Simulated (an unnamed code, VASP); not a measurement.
Two plane-wave programs on Hg

```
CELL_PARAMETERS angstrom
2.60844 -4.51796 0.00000
-5.21689 0.00000 0.00000
0.00000 0.00000 -6.14982
ATOMIC_POSITIONS crystal
Hg 0.33333 0.66667 0.25000
Hg 0.33333 0.66667 0.75000
Hg 0.00000 0.00000 0.50000
Hg 0.00000 0.00000 0.00000
Hg 0.66667 0.33333 0.25000
Hg 0.66667 0.33333 0.75000
```

Alike in both runs: functional PBEsol; k mesh 9 × 9 × 6; occupations gaussian, width 0.1 eV; no spin polarisation.

The unnamed code relaxed the structure, and its values are those at the end. VASP's run is a single point on that final structure, the one shown.

|  | VASP | unnamed code |
| --- | --- | --- |
| version | VASP 6.6.1 | unnamed code |
| potentials or method | VASP PAW PBE potentials, release 64 (Hg) | scalar-relativistic, plane waves, PAW |
| plane-wave cutoff (eV) | 520 | 420 |
| valence electrons in the cell | 72 | 120 |

```csv
,VASP,unnamed code,unnamed code less VASP
gap on the k mesh at the Fermi level (eV),none,none,-
pressure (GPa),0.4,0.1,-0.31
```

VASP's potentials were made for PBE, not for PBEsol. A gap of «none» marks a metal or a gap that the smearing closes. VASP's potentials hold 72 valence electrons a cell and the unnamed code's 120, so a difference there can come from the potentials and not from the codes.

Spin-orbit coupling is off throughout.

Time and hardware:

- unnamed code: 159 s of wall time on 1 thread of an AMD EPYC 7R43 (Zen 3), started by `dft run input.yaml --threads 1 --pin off --max-ram 2560MiB --backend cpu --events-out ev --progress --plain --runs-dir out`.

Each run was timed once on a shared host, so it is rough. The unnamed code's time covers its whole relaxation, of 5 steps. The unnamed code was a development build. These times show the scale of the cost.
